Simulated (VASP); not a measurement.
Set up this calculation in VASP 6.6.1, as the native input.

```yaml
Task: single point
Functional: r2SCAN
Potentials_or_basis: VASP PAW PBE potentials, release 64 (B, N)
Cutoff: 660 eV
k_mesh: 9 × 9 × 9
Occupations: gaussian, width 0.01 eV
Spin: no spin polarisation
Dipole_correction: no
Further_INCAR_settings: ALGO = Normal; EDIFF = 1e-06; NBANDS = 11
```

The system is BN.

```
B N
1.0
     1.25112    0.72234    3.37293
    -1.25112    0.72234    3.37293
     0.00000   -1.44467    3.37293
B N
1 1
Direct
  0.99967 0.99967 0.99967
  0.33276 0.33276 0.33276
```

The input as run:

POSCAR

```
BN
1.0
    1.2511217800      0.7223355000      3.3729344000
   -1.2511217800      0.7223355000      3.3729344000
    0.0000000000     -1.4446710000      3.3729344000
B N
1 1
Direct
    0.9996712000      0.9996712000      0.9996712000
    0.3327618000      0.3327618000      0.3327618000
```

INCAR.step1

```
  PREC = Accurate
  ENCUT = 660
  ISMEAR = 0
  SIGMA = 0.01
  LREAL = False
  LASPH = True
  NELM = 120
  NBANDS = 11
  GGA = PE
  ALGO = Normal
  EDIFF = 1E-5
  LWAVE = True
  LCHARG = False
  GGA_COMPAT = False
```

INCAR.step2

```
  PREC = Accurate
  ENCUT = 660
  EDIFF = 1E-6
  ISMEAR = 0
  SIGMA = 0.01
  LREAL = False
  LASPH = True
  NELM = 120
  ALGO = Normal
  ISIF = 2
  LWAVE = False
  LCHARG = False
  METAGGA = R2SCAN
  LMIXTAU = True
  NBANDS = 11
  ISTART = 1
  GGA_COMPAT = False
```

KPOINTS

```
regular mesh
0
Gamma
  9 9 9
```

Potentials or basis: VASP PAW PBE potentials, release 64 (B, N).

Launch:

```console
$ cat potpaw_PBE.64/B/POTCAR potpaw_PBE.64/N/POTCAR > POTCAR
$ cp INCAR.step1 INCAR
$ mpirun -np 1 vasp_std > vasp.out
$ cp INCAR.step2 INCAR
$ mpirun -np 1 vasp_std > vasp.out
```

It gave:

| Property | Result |
| --- | --- |
| Pressure | 0.1 GPa |
| Largest force | 0.008 eV/Å |
| Band gap on the k mesh | 4.95 eV (least direct gap 5.39 eV) |

Caveat: the PAW data sets were made with another functional, which shifts forces and pressure a little.

Wall time 89 s on 1 thread of Intel(R) Xeon(R) Platinum 8259CL CPU @ 2.50GHz (Skylake/Cascade Lake), on a shared host, peak memory 0.19 GiB.
